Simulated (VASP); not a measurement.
Runs of VASP 6.6.1 on HfO2. The structure is that of space group P2_1/c (No. 14), or close to it. The cells are those of the table. 

| level | cell | gap on the mesh (eV) | pressure (GPa) | largest force (eV/Å) |
| --- | --- | --- | --- | --- |
| PBE | a = 5.049, b = 5.116, c = 5.213 Å, angles 90.0, 99.4, 90.0°, 12 atoms | 4.31 | (a) | 0.59 |
| PBE+D4 | a = 5.218, b = 5.287, c = 5.388 Å, angles 90.0, 99.4, 90.0°, 12 atoms | 3.96 | -12.9 | 0.33 |
| PBE exchange alone | a = 5.185, b = 5.254, c = 5.354 Å, angles 90.0, 99.4, 90.0°, 12 atoms | 4.13 | 12.7 | 0.47 |
| RPBE+D4 | a = 5.185, b = 5.254, c = 5.354 Å, angles 90.0, 99.4, 90.0°, 12 atoms | 4.11 | -8.3 | 0.37 |
| RPBE+D4 | a = 5.084, b = 5.151, c = 5.249 Å, angles 90.0, 99.4, 90.0°, 12 atoms | (c) | (b) | 0.53 |

Alike in all rows: task single point; potentials or basis VASP PAW PBE potentials, release 64 (Hf_pv, O); no spin polarisation; k mesh 5 × 5 × 5; cutoff (eV) 520; smearing fermi-dirac 0.05 eV.

Question: Estimate the missing entries.

Answer: (a) 13.8; (b) 5.2; (c) 4.32.

Caveats: spin-orbit coupling is left out, which moves the levels of the heavy elements; the cell stands under pressure (at least some runs); the cell stands under tension (at least some runs); the PAW data sets were made with another functional, which shifts forces and pressure a little (at least some runs).

A k mesh can miss the band edges, and the runs leave out spin-orbit coupling on Hf.

Time and hardware: 5 timed runs behind this (inputs of 12 atoms) took 3.9 to 4.9 min of wall time each (median 4.2 min), on one MPI rank of various Intel Xeon processors. Of these: PBE+D4 single point, 3.9 min; RPBE+D4 single point (2 runs), 3.9 to 4.2 min each; PBE single point, 4.8 min. Launch command: `mpirun -np 1 vasp_std > vasp.out`. This isn't a like-for-like benchmark. The hosts were shared, so the times are rough.
